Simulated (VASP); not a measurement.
# MgSnO2 (P-3m1) in VASP: relaxation of cell and atoms with PBE

Aim: the relaxation of cell and atoms of MgSnO2 with PBE.

All numbers are computed with VASP 6.6.1; they aren't measurements. Logs are shortened: lines on timing, memory, paths and dates and some standing lists are left out, and cuts for length are marked.

### Step 1. The cell of the first run

The structure is trigonal, space group P-3m1 (No. 164). The conventional cell has a = 3.184 Å, b = 3.184 Å, c = 5.937 Å, α = 90.00°, β = 90.00°, γ = 120.00°. Mg (site symmetry -3m) has 6 O at 2.18 Å and 2 Sn at 2.97 Å within 3.0 Å. Sn (site symmetry -3m) has 6 O at 2.57 Å and 2 Mg at 2.97 Å and 6 Sn at 3.18 Å within 3.4 Å. Within 3.0 Å of O (site symmetry 3m) lie 3 Mg at 2.18 Å and 3 Sn at 2.57 Å and 3 O at 2.99 Å.

### Step 2. Relaxation of cell and atoms, PBE

Input file INCAR:

```
SYSTEM = MgSnO2
ALGO     = Normal         ! electronic algorithm
EDIFF    = 1E-6           ! SCF threshold, eV
EDIFFG   = -0.01          ! ionic threshold
ENCUT    = 600            ! plane-wave cutoff, eV
GGA      = PE             ! functional
IBRION   = 2              ! ionic algorithm
ISIF     = 3              ! what is computed and relaxed
ISMEAR   = 0              ! smearing method
LASPH    = .TRUE.         ! aspherical terms in the spheres
LCHARG   = .FALSE.        ! write CHGCAR
LREAL    = .FALSE.        ! projectors in reciprocal space
LWAVE    = .FALSE.        ! write WAVECAR
NELM     = 80             ! most SCF steps
NSW      = 100            ! ionic steps
PREC     = Accurate       ! precision mode
SIGMA    = 0.02           ! smearing width, eV
```

Input file KPOINTS:

```
k-points
0
G
  12 12 6
  0 0 0
```

Input file POSCAR:

```
MgSnO2
1.0
    3.1842744927      0.0000000000      0.0000000000
   -1.5921372463      2.7576626033      0.0000000000
    0.0000000000      0.0000000000      5.9367077384
Mg Sn O
1 1 2
Direct
    0.0000000000      0.0000000000      0.0000000000
    0.0000000000      0.0000000000      0.5000000000
    0.3333333333      0.6666666667      0.8016739678
    0.6666666667      0.3333333333      0.1983260322
```

Potentials or basis: VASP PAW PBE potentials, release 64 (Mg, Sn_d, O).

Command:

```sh
cat potpaw_PBE.64/Mg/POTCAR potpaw_PBE.64/Sn_d/POTCAR potpaw_PBE.64/O/POTCAR > POTCAR
mpirun -np 1 vasp_std > vasp.out
```

OUTCAR:

```text
SYSTEM = MgSnO2
   EDIFF = 1E-6
   EDIFFG = -0.01
   ENCUT = 600
   GGA = PE
   IBRION = 2
   ISIF = 3
   ISMEAR = 0
   LASPH = .TRUE.
   LREAL = .FALSE.
   NELM = 80
   NSW = 100
   PREC = Accurate

 ion  position               nearest neighbor table
   1  0.000  0.000  0.000-   3 2.18   4 2.18   3 2.18   4 2.18   4 2.18   3 2.18   2 2.97   2 2.97

   2  0.000  0.000  0.500-   3 2.57   4 2.57   3 2.57   4 2.57   4 2.57   3 2.57   1 2.97   1 2.97

   3  0.333  0.667  0.802-   1 2.18   1 2.18   1 2.18   2 2.57   2 2.57   2 2.57
   4  0.667  0.333  0.198-   1 2.18   1 2.18   1 2.18   2 2.57   2 2.57   2 2.57

  LATTYP: Found a hexagonal cell.
 ALAT       =     3.1842744927
 C/A-ratio  =     1.8643831592

  Lattice vectors:

 A1 = (   3.1842744927,   0.0000000000,   0.0000000000)
 A2 = (  -1.5921372463,   2.7576626033,   0.0000000000)
 A3 = (   0.0000000000,   0.0000000000,   5.9367077384)

Analysis of symmetry for initial positions (statically):
=====================================================================
 Subroutine PRICEL returns:
 Original cell was already a primitive cell.

 Routine SETGRP: Setting up the symmetry group for a
 hexagonal supercell.

 Subroutine GETGRP returns: Found 12 space group operations
 (whereof 12 operations were pure point group operations)
 out of a pool of 24 trial point group operations.

The static configuration has the point symmetry D_3d.

Analysis of symmetry for dynamics (positions and initial velocities):
=====================================================================
 Subroutine PRICEL returns:
 Original cell was already a primitive cell.

 Routine SETGRP: Setting up the symmetry group for a
 hexagonal supercell.

 Subroutine GETGRP returns: Found 12 space group operations
 (whereof 12 operations were pure point group operations)
 out of a pool of 24 trial point group operations.

The dynamic configuration has the point symmetry D_3d.

 Subroutine INISYM returns: Found 12 space group operations
 (whereof 12 operations are pure point group operations),
 and found     1 'primitive' translations

----------------------------------------------------------------------------------------

                                     Primitive cell

  volume of cell :      52.1311

  direct lattice vectors                    reciprocal lattice vectors
     3.184274493  0.000000000  0.000000000     0.314043278  0.181312971  0.000000000
    -1.592137246  2.757662603  0.000000000     0.000000000  0.362625942  0.000000000
     0.000000000  0.000000000  5.936707738     0.000000000  0.000000000  0.168443529

  length of vectors
     3.184274493  3.184274493  5.936707738     0.362625942  0.362625942  0.168443529

  position of ions in fractional coordinates (direct lattice)
     0.000000000  0.000000000  0.000000000
     0.000000000  0.000000000  0.500000000
     0.333333333  0.666666667  0.801673968
     0.666666667  0.333333333  0.198326032

  ion indices of the primitive-cell ions
   primitive index   ion index
                 1           1
                 2           2
                 3           3
                 4           4

----------------------------------------------------------------------------------------

 KPOINTS: k-points

Automatic generation of k-mesh.
 Grid dimensions read from file:
 generate k-points for:   12   12    6

 Generating k-lattice:

  Cartesian coordinates                     Fractional coordinates (reciprocal lattice)
     0.026170273  0.015109414  0.000000000     0.083333333  0.000000000  0.000000000
     0.000000000  0.030218829  0.000000000     0.000000000  0.083333333  0.000000000
     0.000000000  0.000000000  0.028073921     0.000000000  0.000000000  0.166666667

  Length of vectors
     0.030218829  0.030218829  0.028073921

  Shift w.r.t. Gamma in fractional coordinates (k-lattice)
     0.000000000  0.000000000  0.000000000

 Subroutine IBZKPT returns following result:
 ===========================================

 Found    100 irreducible k-points:

 Following reciprocal coordinates:
            Coordinates               Weight
  0.000000  0.000000  0.000000      1.000000
  0.083333  0.000000  0.000000      6.000000
  0.166667 -0.000000  0.000000      6.000000
  0.250000  0.000000  0.000000      6.000000
  0.333333  0.000000  0.000000      6.000000
  0.416667  0.000000  0.000000      6.000000
[... 16 lines left out ...]
  0.166667 -0.000000  0.166667      6.000000
  0.000000  0.166667  0.166667      6.000000
 [... further k-points ...]
   k-points           NKPTS =    100   k-points in BZ     NKDIM =    100   number of bands    NBANDS=     18
   number of dos      NEDOS =    301   number of ions     NIONS =      4
   total plane-waves  NPLWV =  37632
   dimension x,y,z NGX =    28 NGY =   28 NGZ =   48
   dimension x,y,z NGXF=    56 NGYF=   56 NGZF=   96
   ions per type =               1   1   2
   NGX,Y,Z   is equivalent  to a cutoff of  14.62, 14.62, 13.44 a.u.
   NGXF,Y,Z  is equivalent  to a cutoff of  29.24, 29.24, 26.88 a.u.
 SYSTEM =  MgSnO2
   PREC   = accura    normal or accurate (medium, high low for compatibility)
   ISTART =      0    job   : 0-new  1-cont  2-samecut
   ICHARG =      2    charge: 1-file 2-atom 10-const
   ISPIN  =      1    spin polarized calculation?
   LNONCOLLINEAR =      F non collinear calculations
   LSORBIT =      F    spin-orbit coupling
   LASPH  =      T    aspherical Exc in radial PAW
   ENCUT  =  600.0 eV  44.10 Ry    6.64 a.u.   6.36  6.36 11.86*2*pi/ulx,y,z
   NELM   =     80;   NELMIN=  2; NELMDL= -5     # of ELM steps
   EDIFF  = 0.1E-05   stopping-criterion for ELM
   LREAL  =      F    real-space projection
   EDIFFG = -.1E-01   stopping-criterion for IOM
   NSW    =    100    number of steps for IOM
   IBRION =      2    ionic relax: 0-MD 1-quasi-New 2-CG
   NFREE  =      1    steps in history (QN), initial steepest desc. (CG)
   ISIF   =      3    stress and relaxation
   ISYM   =      2    0-nonsym 1-usesym 2-fastsym
   POTIM  = 0.5000    time-step for ionic-motion
   TEBEG  =    0.0;   TEEND  =   0.0 temperature during run
   PSTRESS=    0.0 pullay stress
   NELECT =      28.0000    total number of electrons
   NUPDOWN=      -1.0000    fix difference up-down
   EMIN   =  10.00;   EMAX   =-10.00  energy-range for DOS
   EFERMI =   0.00;   METHOD = LEGACY
   ISMEAR =     0;   SIGMA  =   0.02  broadening in eV -4-tet -1-fermi 0-gaus
   EFERMI_NEDOS =   21; number of points for ismear=-14 and -15
   IALGO  =     38    algorithm
   IMIX   =      4    mixing-type and parameters
     AMIX     =   0.40;   BMIX     =  1.00
     AMIX_MAG =   1.60;   BMIX_MAG =  1.00
  volume/ion in A,a.u.               =      13.03        87.95
  Fermi-wavevector in a.u.,A,eV,Ry     =   1.330746  2.514745 24.094342  1.770884
  Thomas-Fermi vector in A             =   2.459809
   LORBIT       =      0    0 simple, 1 ext, 2 COOP (PROOUT), +10 PAW based schemes
   GGA     = PE    functional components
   LHFCALC =     F    Hartree Fock is set to
   AEXX    =    0.0000 exact exchange contribution
   IVDW    =     0    specifies the selected vdW correction
   LEPSILON=     F    determine dielectric tensor
   LRPA    =     F    only Hartree local field effects (RPA)
 conjugate gradient relaxation of ions
 non-spin polarized calculation
 Gauss-broadening in eV      SIGMA  =   0.02
  energy-cutoff  :      600.00
  volume of cell :       52.13
 maximum number of plane-waves:      1761
 NGX is ok and might be reduce to    28

--------------------------------------- Ionic step        1  -------------------------------------------

 number of electron      28.0000002 magnetization

 Free energy of the ion-electron system (eV)
  ---------------------------------------------------
  ext. energy  EPLUGINS =         0.00000000
  ---------------------------------------------------
  free energy    TOTEN  =       -21.45902619 eV

  energy without entropy =      -21.45902619  energy(sigma->0) =      -21.45902619

------------------------ aborting loop because EDIFF is reached ----------------------------------------

  FORCE on cell =-STRESS in cart. coord.  units (eV):
  Direction    XX          YY          ZZ          XY          YZ          ZX
  --------------------------------------------------------------------------------------
  -------------------------------------------------------------------------------------
  Total       -0.1437678     -0.1437678     -0.0844225     -0.0000000     -0.0000000      0.0000000
  in kB       -4.4185001     -4.4185001     -2.5946075     -0.0000000     -0.0000000      0.0000000
  external PRESSURE =      -3.8105359 kB  Pullay stress =       0.0000000 kB

 VOLUME and BASIS-vectors are now :
 -----------------------------------------------------------------------------
  energy-cutoff  :      600.00
  volume of cell :       52.13
      direct lattice vectors                 reciprocal lattice vectors
     3.184274493  0.000000000  0.000000000     0.314043278  0.181312971  0.000000000
    -1.592137246  2.757662603  0.000000000     0.000000000  0.362625942  0.000000000
     0.000000000  0.000000000  5.936707738     0.000000000  0.000000000  0.168443529
[... 115 lines left out ...]
 POSITION                                       TOTAL-FORCE (eV/Angst)
 -----------------------------------------------------------------------------------
      3.17924     -0.00000      0.00000        -0.000000      0.000000     -0.000000
      3.17924     -0.00000      2.96560         0.000000     -0.000000     -0.000000
     -0.00000      1.83554      4.75648         0.000000     -0.000000      0.022070
      1.58962      0.91777      1.17472        -0.000000      0.000000     -0.022070
 -----------------------------------------------------------------------------------
    total drift:                                0.000000     -0.000000      0.000000

  FREE ENERGIE OF THE ION-ELECTRON SYSTEM (eV)
  ---------------------------------------------------
  free  energy   TOTEN  =       -21.4593278246 eV

  energy  without entropy=      -21.4593278246  energy(sigma->0) =      -21.45932782

--------------------------------------- Ionic step        5  -------------------------------------------

 number of electron      28.0000003 magnetization

 Free energy of the ion-electron system (eV)
  ---------------------------------------------------
  ext. energy  EPLUGINS =         0.00000000
  ---------------------------------------------------
  free energy    TOTEN  =       -21.45938544 eV

  energy without entropy =      -21.45938544  energy(sigma->0) =      -21.45938544

 E-fermi :   6.3015     XC(G=0): -10.8828

 val. band max:        6.1501600988   @ k =   0.0000   0.0000   0.5000
 cond. band min:       6.5489793627   @ k =   0.5000   0.0000   0.5000
 fundamental gap:      0.3988192639
 Fermi energy:         6.3014859394

 k-point     1 :       0.0000    0.0000    0.0000
  band No.  band energies     occupation
      1     -15.2950      2.00000
      2     -15.2950      2.00000
      3     -15.2863      2.00000
      4     -15.0709      2.00000
      5     -15.0709      2.00000
      6     -11.8260      2.00000
[... 10 lines left out ...]
     17      15.2199      0.00000
     18      15.2199      0.00000
[... 463 lines left out ...]
 k-point    24 :       0.0000    0.1667    0.1667
  band No.  band energies     occupation
      1     -15.3181      2.00000
      2     -15.2384      2.00000
      3     -15.2367      2.00000
      4     -15.1194      2.00000
      5     -15.0784      2.00000
      6     -11.5877      2.00000
[... 10 lines left out ...]
     17      13.1278      0.00000
     18      14.2101      0.00000

 [... further k-points ...]

------------------------ aborting loop because EDIFF is reached ----------------------------------------

  FORCE on cell =-STRESS in cart. coord.  units (eV):
  Direction    XX          YY          ZZ          XY          YZ          ZX
  --------------------------------------------------------------------------------------
  -------------------------------------------------------------------------------------
  Total        0.0039326      0.0039326     -0.0021396      0.0000000     -0.0000000      0.0000000
  in kB        0.1213347      0.1213347     -0.0660137      0.0000000     -0.0000000      0.0000000
  external PRESSURE =       0.0588852 kB  Pullay stress =       0.0000000 kB

 VOLUME and BASIS-vectors are now :
 -----------------------------------------------------------------------------
  energy-cutoff  :      600.00
  volume of cell :       51.93
      direct lattice vectors                 reciprocal lattice vectors
     3.178447556 -0.000000000  0.000000000     0.314619003  0.181645366 -0.000000000
    -1.589223778  2.752616328 -0.000000000     0.000000000  0.363290732  0.000000000
     0.000000000 -0.000000000  5.935322113    -0.000000000 -0.000000000  0.168482852

 POSITION                                       TOTAL-FORCE (eV/Angst)
 -----------------------------------------------------------------------------------
      0.00000     -0.00000      5.93532         0.000000     -0.000000     -0.000000
     -1.58922      2.75262      2.96766         0.000000     -0.000000     -0.000000
     -0.00000      1.83508      4.76115         0.000000     -0.000000      0.004305
      1.58922      0.91754      1.17417        -0.000000      0.000000     -0.004305
 -----------------------------------------------------------------------------------
    total drift:                               -0.000000      0.000000      0.000000

  FREE ENERGIE OF THE ION-ELECTRON SYSTEM (eV)
  ---------------------------------------------------
  free  energy   TOTEN  =       -21.4593854447 eV

  energy  without entropy=      -21.4593854447  energy(sigma->0) =      -21.45938544

 reached required accuracy - stopping structural energy minimisation
```

Wall time 2 min (1 thread of AMD EPYC 9R45 (Zen 5), shared host); peak memory 0.25 GiB.

What came out:

* Free energy: -21.4594 eV
* Relaxed volume: 12.98 Å³/atom
* Relaxed cell: a = 3.178 Å, b = 3.178 Å, c = 5.935 Å, α = 90.00°, β = 90.00°, γ = 120.00°
* Space group after relaxing (to 0.1 Å): P-3m1 (No. 164)
* Energy gained by relaxing: 0.1 meV/atom
* Ionic steps: 5
* Pressure after relaxing: 0.0 GPa
* Largest force after relaxing: 0.004 eV/Å
* Band gap on the k mesh: 0.40 eV (least direct gap 0.84 eV)

Forces on the atoms (eV/Å):
```
Mg   0.000  0.000  0.000
Sn   0.000  0.000  0.000
O    0.000  0.000  0.004
O    0.000  0.000 -0.004
```

The path:
| step | energy change (eV) | largest force (eV/Å) | pressure (GPa) | volume (Å³) |
| --- | --- | --- | --- | --- |
| 1 | 0.0000 | 0.0363 | -0.38 | 52.13 |
| 2 | -0.0003 | 0.0203 | 0.15 | 51.90 |
| 3 | -0.0003 | 0.0227 | 0.04 | 51.93 |
| 4 | -0.0003 | 0.0221 | 0.09 | 51.92 |
| 5 | -0.0004 | 0.0043 | 0.01 | 51.93 |

Final structure:
```cif
data_structure
_symmetry_space_group_name_H-M 'P 1'
_symmetry_Int_Tables_number 1
_cell_length_a 3.1784
_cell_length_b 3.1784
_cell_length_c 5.9353
_cell_angle_alpha 90.000
_cell_angle_beta 90.000
_cell_angle_gamma 120.000
_cell_volume 51.93
loop_
_atom_site_label
_atom_site_type_symbol
_atom_site_fract_x
_atom_site_fract_y
_atom_site_fract_z
_atom_site_occupancy
Mg1 Mg 0.00000 0.00000 0.00000 1
Sn1 Sn 0.00000 0.00000 0.50000 1
O1 O 0.33333 0.66667 0.80217 1
O2 O 0.66667 0.33333 0.19783 1
```

Levels at points of the mesh, in eV from the valence-band top:
```
           k point  band 10  band 11  band 12  band 13  band 14  band 15  band 16  band 17  band 18
(0.00, 0.00, 0.00)    -2.32    -1.80    -1.80    -1.52    -1.52     2.91     6.09     9.07     9.07
(0.50, 0.00, 0.00)    -4.62    -3.49    -2.63    -1.84    -0.29     0.69     4.89     5.96     6.82
(0.00, 0.00, 0.50)    -1.87    -1.87    -1.44    -1.44     0.00     1.48     7.03     8.93     8.95
(0.50, 0.00, 0.50)    -3.69    -2.61    -2.32    -2.20    -1.22     0.40     5.19     6.11     7.30
```

Caveat: semilocal functionals underestimate gaps, and a narrow one can read as zero; spin-orbit coupling is left out, which moves the levels of the heavy elements. A k mesh can miss the band edges.
